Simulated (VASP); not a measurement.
# Sb (R-3m) in VASP: relaxation of cell and atoms with PBE+D3(BJ)

Aim: the relaxation of cell and atoms of Sb with PBE+D3(BJ).

Everything below comes from runs of VASP 6.6.1. Logs are shortened: lines on timing, memory, paths and dates and some standing lists are left out, and cuts for length are marked.

**1. The cell of the first run**

It takes space group R-3m (No. 166, trigonal). Conventional cell: a = 4.323 Å, b = 4.323 Å, c = 11.041 Å, α = 90.00°, β = 90.00°, γ = 120.00°. Sb (site symmetry 3m) has 6 Sb at 2.93 to 3.29 Å within 3.9 Å.

**2. Relaxation of cell and atoms, PBE+D3(BJ)**

INCAR reads:

```
SYSTEM = Sb
PREC = Accurate ; ENCUT = 500
EDIFF = 1E-7 ; ISMEAR = 0
SIGMA = 0.1 ; LREAL = .False.
LASPH = .True. ; NELM = 120
ALGO = Normal ; ISIF = 3
LWAVE = .False. ; LCHARG = .False.
GGA = PE ; IVDW = 12
IBRION = 2 ; NSW = 80
EDIFFG = -0.015 ; GGA_COMPAT = .False.
NELMIN = 4
```

KPOINTS reads:

```
regular mesh
0
Gamma
  6 6 6
  0 0 0
```

POSCAR reads:

```
Sb
1.0
    4.3232042566      2.4960031413     -3.6801938734
    0.0000000000     -4.9920062826     -3.6801938734
   -4.3232042566      2.4960031413     -3.6801938734
Sb
8
Direct
    0.7638041432      0.2638041432      0.2638041432
    0.2638041432      0.2638041432      0.7638041432
    0.2638041432      0.7638041432      0.2638041432
    0.7638041432      0.7638041432      0.7638041432
    0.2361958568      0.7361958568      0.7361958568
    0.7361958568      0.7361958568      0.2361958568
    0.7361958568      0.2361958568      0.7361958568
    0.2361958568      0.2361958568      0.2361958568
```

Potentials or basis: VASP PAW PBE potentials, release 64 (Sb).

The run is started by

```sh
> cat potpaw_PBE.64/Sb/POTCAR > POTCAR
> mpirun -np 1 vasp_std > vasp.out
```

OUTCAR:

```text
SYSTEM = Sb
   PREC = Accurate
   ENCUT = 500
   EDIFF = 1E-7
   ISMEAR = 0
   LREAL = .False.
   LASPH = .True.
   NELM = 120
   ISIF = 3
   GGA = PE
   IVDW = 12
   IBRION = 2
   NSW = 80
   EDIFFG = -0.015
   NELMIN = 4
 IVDW          = 12

 ion  position               nearest neighbor table
   1  0.764  0.264  0.264-   6 2.93   7 2.93   8 2.93   6 3.29   7 3.29   8 3.29
   2  0.264  0.264  0.764-   5 2.93   7 2.93   8 2.93   5 3.29   8 3.29   7 3.29
   3  0.264  0.764  0.264-   8 2.93   6 2.93   5 2.93   8 3.29   5 3.29   6 3.29
   4  0.764  0.764  0.764-   7 2.93   6 2.93   5 2.93   7 3.29   6 3.29   5 3.29
   5  0.236  0.736  0.736-   2 2.93   3 2.93   4 2.93   2 3.29   3 3.29   4 3.29
   6  0.736  0.736  0.236-   1 2.93   3 2.93   4 2.93   1 3.29   4 3.29   3 3.29
   7  0.736  0.236  0.736-   4 2.93   2 2.93   1 2.93   4 3.29   1 3.29   2 3.29
   8  0.236  0.236  0.236-   3 2.93   2 2.93   1 2.93   3 3.29   2 3.29   1 3.29

  LATTYP: Found a trigonal (rhomboedric) cell.
 ALAT       =     6.2019314469
 COS(alpha) =     0.0281760838

  Lattice vectors:

 A1 = (   4.3232042566,   2.4960031413,  -3.6801938734)
 A2 = (   0.0000000000,  -4.9920062826,  -3.6801938734)
 A3 = (  -4.3232042566,   2.4960031413,  -3.6801938734)

Analysis of symmetry for initial positions (statically):
=====================================================================
 Subroutine PRICEL returns following result:

  LATTYP: Found a trigonal (rhomboedric) cell.
 ALAT       =     4.4467807037
 COS(alpha) =     0.5274039479

  Lattice vectors:

 A1 = (   2.1616021283,  -1.2480015707,  -3.6801938734)
 A2 = (  -2.1616021283,  -1.2480015707,  -3.6801938734)
 A3 = (   0.0000000000,   2.4960031413,  -3.6801938734)

   4 primitive cells build up your supercell.

 Routine SETGRP: Setting up the symmetry group for a
 trigonal (rhombohedral) supercell.

 Subroutine GETGRP returns: Found 12 space group operations
 (whereof 12 operations were pure point group operations)
 out of a pool of 12 trial point group operations.

The static configuration has the point symmetry D_3d.

Analysis of symmetry for dynamics (positions and initial velocities):
=====================================================================
 Subroutine PRICEL returns following result:

  LATTYP: Found a trigonal (rhomboedric) cell.
 ALAT       =     4.4467807037
 COS(alpha) =     0.5274039479

  Lattice vectors:

 A1 = (   2.1616021283,  -1.2480015707,  -3.6801938734)
 A2 = (  -2.1616021283,  -1.2480015707,  -3.6801938734)
 A3 = (   0.0000000000,   2.4960031413,  -3.6801938734)

   4 primitive cells build up your supercell.

 Routine SETGRP: Setting up the symmetry group for a
 trigonal (rhombohedral) supercell.

 Subroutine GETGRP returns: Found 12 space group operations
 (whereof 12 operations were pure point group operations)
 out of a pool of 12 trial point group operations.

The dynamic configuration has the point symmetry D_3d.

 Subroutine INISYM returns: Found 12 space group operations
 (whereof 12 operations are pure point group operations),
 and found     4 'primitive' translations

----------------------------------------------------------------------------------------

                                     Primitive cell

  volume of cell :      59.5680

  direct lattice vectors                    reciprocal lattice vectors
     2.161602128 -1.248001571 -3.680193873     0.231309913 -0.133546840 -0.090574938
    -2.161602128 -1.248001571 -3.680193873    -0.231309913 -0.133546840 -0.090574938
     0.000000000  2.496003141 -3.680193873     0.000000000  0.267093681 -0.090574938

  length of vectors
     4.446780704  4.446780704  4.446780704     0.282033427  0.282033427  0.282033427

  position of ions in fractional coordinates (direct lattice)
     0.763804143  0.763804143  0.763804143
     0.236195857  0.236195857  0.236195857

  ion indices of the primitive-cell ions
   primitive index   ion index
                 1           1
                 2           8

----------------------------------------------------------------------------------------

 KPOINTS: regular mesh

Automatic generation of k-mesh.
 Grid dimensions read from file:
 generate k-points for:    6    6    6

 Generating k-lattice:

  Cartesian coordinates                     Fractional coordinates (reciprocal lattice)
     0.019275826  0.011128903 -0.015095823     0.166666667  0.000000000  0.000000000
     0.000000000 -0.022257807 -0.015095823     0.000000000  0.166666667  0.000000000
    -0.019275826  0.011128903 -0.015095823     0.000000000  0.000000000  0.166666667

  Length of vectors
     0.026894123  0.026894123  0.026894123

  Shift w.r.t. Gamma in fractional coordinates (k-lattice)
     0.000000000  0.000000000  0.000000000

 Subroutine IBZKPT returns following result:
 ===========================================

 Found     32 irreducible k-points:

 Following reciprocal coordinates:
            Coordinates               Weight
  0.000000  0.000000  0.000000      1.000000
  0.166667  0.000000 -0.000000      6.000000
  0.333333  0.000000  0.000000      6.000000
  0.500000  0.000000  0.000000      3.000000
  0.166667  0.166667  0.000000      6.000000
  0.333333  0.166667  0.000000     12.000000
[... 16 lines left out ...]
  0.500000  0.500000  0.166667      6.000000
 -0.333333  0.500000  0.166667     12.000000
 [... further k-points ...]
   k-points           NKPTS =     32   k-points in BZ     NKDIM =     32   number of bands    NBANDS=     25
   number of dos      NEDOS =    301   number of ions     NIONS =      8
   total plane-waves  NPLWV = 110592
   dimension x,y,z NGX =    48 NGY =   48 NGZ =   48
   dimension x,y,z NGXF=    96 NGYF=   96 NGZF=   96
   ions per type =               8
   NGX,Y,Z   is equivalent  to a cutoff of  12.87, 12.87, 12.87 a.u.
   NGXF,Y,Z  is equivalent  to a cutoff of  25.73, 25.73, 25.73 a.u.
 SYSTEM =  Sb
   PREC   = accura    normal or accurate (medium, high low for compatibility)
   ISTART =      0    job   : 0-new  1-cont  2-samecut
   ICHARG =      2    charge: 1-file 2-atom 10-const
   ISPIN  =      1    spin polarized calculation?
   LNONCOLLINEAR =      F non collinear calculations
   LSORBIT =      F    spin-orbit coupling
   LASPH  =      T    aspherical Exc in radial PAW
   ENCUT  =  500.0 eV  36.75 Ry    6.06 a.u.  11.31 11.31 11.31*2*pi/ulx,y,z
   NELM   =    120;   NELMIN=  4; NELMDL= -5     # of ELM steps
   EDIFF  = 0.1E-06   stopping-criterion for ELM
   LREAL  =      F    real-space projection
   EDIFFG = -.1E-01   stopping-criterion for IOM
   NSW    =     80    number of steps for IOM
   IBRION =      2    ionic relax: 0-MD 1-quasi-New 2-CG
   NFREE  =      1    steps in history (QN), initial steepest desc. (CG)
   ISIF   =      3    stress and relaxation
   ISYM   =      2    0-nonsym 1-usesym 2-fastsym
   POTIM  = 0.5000    time-step for ionic-motion
   TEBEG  =    0.0;   TEEND  =   0.0 temperature during run
   PSTRESS=    0.0 pullay stress
   NELECT =      40.0000    total number of electrons
   NUPDOWN=      -1.0000    fix difference up-down
   EMIN   =  10.00;   EMAX   =-10.00  energy-range for DOS
   EFERMI =   0.00;   METHOD = LEGACY
   ISMEAR =     0;   SIGMA  =   0.10  broadening in eV -4-tet -1-fermi 0-gaus
   EFERMI_NEDOS =   21; number of points for ismear=-14 and -15
   IALGO  =     38    algorithm
   IMIX   =      4    mixing-type and parameters
     AMIX     =   0.40;   BMIX     =  1.00
     AMIX_MAG =   1.60;   BMIX_MAG =  1.00
  volume/ion in A,a.u.               =      29.78       200.99
  Fermi-wavevector in a.u.,A,eV,Ry     =   0.903103  1.706617 11.096841  0.815595
  Thomas-Fermi vector in A             =   2.026388
   LORBIT       =      0    0 simple, 1 ext, 2 COOP (PROOUT), +10 PAW based schemes
   GGA     = PE    functional components
   LHFCALC =     F    Hartree Fock is set to
   AEXX    =    0.0000 exact exchange contribution
   IVDW    =    12    specifies the selected vdW correction
   LEPSILON=     F    determine dielectric tensor
   LRPA    =     F    only Hartree local field effects (RPA)
 conjugate gradient relaxation of ions
 non-spin polarized calculation
 Gauss-broadening in eV      SIGMA  =   0.10
  energy-cutoff  :      500.00
  volume of cell :      238.27
 maximum number of plane-waves:      6071
 NGX is ok and might be reduce to    48

--------------------------------------- Ionic step        1  -------------------------------------------

 number of electron      40.0000003 magnetization

 Free energy of the ion-electron system (eV)
  ---------------------------------------------------
  ext. energy  EPLUGINS =         0.00000000
  ---------------------------------------------------
  free energy    TOTEN  =       -32.95176449 eV

  energy without entropy =      -32.94784636  energy(sigma->0) =      -32.94980543

------------------------ aborting loop because EDIFF is reached ----------------------------------------

 Edisp (eV)   -3.83611

 E8    (eV) :    -1.7898

  FORCE on cell =-STRESS in cart. coord.  units (eV):
  Direction    XX          YY          ZZ          XY          YZ          ZX
  --------------------------------------------------------------------------------------
  -------------------------------------------------------------------------------------
  Total       0.10136     0.10136     0.32172     0.00000    -0.00000     0.00000
  in kB       0.68159     0.68159     2.16329     0.00000    -0.00000     0.00000
  external pressure =        1.18 kB  Pullay stress =        0.00 kB
[... 119 lines left out ...]
  energy  without entropy=      -36.7844975010  energy(sigma->0) =      -36.78637360

--------------------------------------- Ionic step        4  -------------------------------------------

 number of electron      40.0000003 magnetization

 Free energy of the ion-electron system (eV)
  ---------------------------------------------------
  ext. energy  EPLUGINS =         0.00000000
  ---------------------------------------------------
  free energy    TOTEN  =       -32.96708588 eV

  energy without entropy =      -32.96349739  energy(sigma->0) =      -32.96529163

 E-fermi :   7.3370     XC(G=0):  -9.5846

 val. band max:        7.2256489907   @ k =   0.3333   0.1667   0.1667
 cond. band min:       7.3465080997   @ k =   0.5000   0.5000   0.5000
 fundamental gap:      0.1208591089
 Fermi energy:         7.3370486637

 k-point     1 :       0.0000    0.0000    0.0000
  band No.  band energies     occupation
      1      -5.3431      2.00000
      2      -2.9415      2.00000
      3      -2.9415      2.00000
      4      -2.9415      2.00000
      5      -0.5105      2.00000
      6      -0.5105      2.00000
[... 661 lines left out ...]
     24       8.2417      0.00000
     25       8.6839      0.00000

 [... further k-points ...]

------------------------ aborting loop because EDIFF is reached ----------------------------------------

 Edisp (eV)   -3.82152

 E8    (eV) :    -1.7830

  FORCE on cell =-STRESS in cart. coord.  units (eV):
  Direction    XX          YY          ZZ          XY          YZ          ZX
  --------------------------------------------------------------------------------------
  -------------------------------------------------------------------------------------
  Total      -0.07950    -0.07950     0.01561     0.00000    -0.00000     0.00000
  in kB      -0.53265    -0.53265     0.10457     0.00000    -0.00000     0.00000
  external pressure =       -0.32 kB  Pullay stress =        0.00 kB
[... 23 lines left out ...]
  FREE ENERGIE OF THE ION-ELECTRON SYSTEM (eV)
  ---------------------------------------------------
  free  energy   TOTEN  =       -36.7886100170 eV

  energy  without entropy=      -36.7850215289  energy(sigma->0) =      -36.78681577

 reached required accuracy - stopping structural energy minimisation
```

It took 12 min on 1 thread of Oxide Virtual Turin-like, shared host; peak memory 0.38 GiB.

Results:

```yaml
Free_energy: -36.7886 eV
Relaxed_volume: 29.89 Å³/atom
Relaxed_cell: a = 6.210 Å, b = 6.210 Å, c = 6.210 Å, α = 88.26°, β = 88.26°, γ = 88.26°
Space_group_after_relaxing_to_0.1_Å: R-3m (No. 166)
Energy_gained_by_relaxing: 0.1 meV/atom
Ionic_steps: 4
Pressure_after_relaxing: 0.0 GPa
Largest_force_after_relaxing: 0.014 eV/Å
Band_gap_on_the_k_mesh: zero (bands 20 and 21 overlap by 0.24 eV)
Dispersion_energy_per_atom: -0.478 eV
```

Forces on the atoms (eV/Å):
```
Sb   0.000  0.000 -0.014
Sb   0.000  0.000 -0.014
Sb   0.000  0.000 -0.014
Sb   0.000  0.000 -0.014
Sb   0.000  0.000  0.014
Sb   0.000  0.000  0.014
Sb   0.000  0.000  0.014
Sb   0.000  0.000  0.014
```

Step by step:
| step | energy change (eV) | largest force (eV/Å) | pressure (GPa) | volume (Å³) |
| --- | --- | --- | --- | --- |
| 1 | 0.0000 | 0.0098 | 0.12 | 238.27 |
| 2 | -0.0004 | 0.0219 | -0.05 | 239.03 |
| 3 | -0.0004 | 0.0224 | -0.05 | 239.05 |
| 4 | -0.0007 | 0.0137 | -0.03 | 239.15 |

Final structure:
```
CELL_PARAMETERS angstrom
4.32373 2.49631 -3.69282
0.00000 -4.99261 -3.69282
-4.32373 2.49631 -3.69282
ATOMIC_POSITIONS crystal
Sb 0.76397 0.26397 0.26397
Sb 0.26397 0.26397 0.76397
Sb 0.26397 0.76397 0.26397
Sb 0.76397 0.76397 0.76397
Sb 0.23603 0.73603 0.73603
Sb 0.73603 0.73603 0.23603
Sb 0.73603 0.23603 0.73603
Sb 0.23603 0.23603 0.23603
```

Caveat: the highest band is partly filled, so the run has too few bands; spin-orbit coupling is left out, which moves the levels of the heavy elements. Zero-point motion and thermal expansion aren't in these numbers.

The gap in the log of VASP goes by the Fermi energy; the results here count the filled bands.